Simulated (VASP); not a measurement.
Write the native input for VASP 6.6.1 that does the following.

- Task: single point
- Functional: PBE
- Potentials or basis: VASP PAW PBE potentials, release 64 (Ge_d, N)
- Cutoff: 520 eV
- k mesh: 12 × 12 × 16
- Occupations: gaussian, width 0.1 eV
- Spin: no spin polarisation
- Dipole correction: no
- Further INCAR settings: ALGO = Fast; EDIFF = 1e-06; NBANDS = 24

The structure of Ge2N lies in POSCAR:

```
Ge2N
1.0
    2.6549009717     -3.6333935756      0.0000000000
    2.6549009717      3.6333935756      0.0000000000
    0.0000000000      0.0000000000      2.8549778406
Ge N
2 1
Direct
    0.1974134529      0.8025865471      0.0000000000
    0.8025865471      0.1974134529      0.0000000000
    0.0000000000      0.0000000000      0.5000000000
```

The cell was generated, and may not be a known phase.

One way to write it, as run:

INCAR

```
SYSTEM = Ge2N
PREC = Accurate
ENCUT = 520
EDIFF = 1E-6
ISMEAR = 0
SIGMA = 0.1
LREAL = .False.
LASPH = .True.
NELM = 60
ALGO = Fast
ISIF = 2
LWAVE = .False.
LCHARG = .False.
GGA = PE
NBANDS = 24
```

KPOINTS

```
Automatic mesh
0
Gamma
  12 12 16
  0 0 0
```

Potentials or basis: VASP PAW PBE potentials, release 64 (Ge_d, N).

Command:

```console
$ cat potpaw_PBE.64/Ge_d/POTCAR potpaw_PBE.64/N/POTCAR > POTCAR
$ mpirun -np 1 vasp_std > vasp.out
```

Results of the run:

The pressure is 0.0 GPa. The largest force is 0.018 eV/Å and the band gap on the k mesh is zero (an odd number of electrons rules out a gap without spin polarisation).

Caveat: an odd number of electrons without spin polarisation forces a metal; a magnetic or distorted state may lie lower.

It took 6.3 min on 1 thread of Oxide Virtual Turin-like Processor (shared host), peak memory 0.48 GiB.
